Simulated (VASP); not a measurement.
Wanted: the native input for a VASP 6.6.1 run.

| Quantity | Value |
| --- | --- |
| Task | single point |
| Functional | PBE |
| Potentials or basis | VASP PAW PBE potentials, release 64 (Ni) |
| Cutoff | 520 eV |
| k mesh | 15 × 15 × 15 |
| Occupations | methfessel-paxton, width 0.01 eV |
| Spin | no spin polarisation |
| Dipole correction | no |
| Further INCAR settings | ALGO = Normal; EDIFF = 1e-07; NBANDS = 11 |

The structure of Ni lies in POSCAR:

```
Ni
1.0
    0.0000000000      1.7572466680      1.7572466680
    1.7572466680      0.0000000000      1.7572466680
    1.7572466680      1.7572466680      0.0000000000
Ni
1
Direct
    0.0000000000      0.0000000000      0.0000000000
```

The input as run:

INCAR

```
SYSTEM = Ni
ALGO     = Normal         ! electronic algorithm
EDIFF    = 1E-7           ! SCF threshold, eV
ENCUT    = 520            ! plane-wave cutoff, eV
GGA      = PE             ! functional
ISIF     = 2              ! what is computed and relaxed
ISMEAR   = 1              ! smearing method
LASPH    = .TRUE.         ! aspherical terms in the spheres
LCHARG   = .TRUE.         ! write CHGCAR
LELF     = .TRUE.         ! ELF
LREAL    = .FALSE.        ! projectors in reciprocal space
LVHAR    = .TRUE.       
LWAVE    = .FALSE.        ! write WAVECAR
NBANDS   = 11             ! bands
NELM     = 100            ! most SCF steps
PREC     = Accurate       ! precision mode
SIGMA    = 0.01           ! smearing width, eV
```

KPOINTS

```
k-points
0
G
  15 15 15
  0 0 0
```

Potentials or basis: VASP PAW PBE potentials, release 64 (Ni).

The run is started by

```sh
$ cat potpaw_PBE.64/Ni/POTCAR > POTCAR
$ mpirun -np 1 vasp_std > vasp.out
```

It gave:

```
Pressure               : -0.8 GPa
Band gap on the k mesh : zero (band 5 reaches 9.38 eV, above the bottom of band 6 at 8.43 eV)
```

Caveat: the run has no spin polarisation.

It took 21 s on 1 thread of AMD EPYC 7R13 (shared host), peak memory 0.13 GiB.
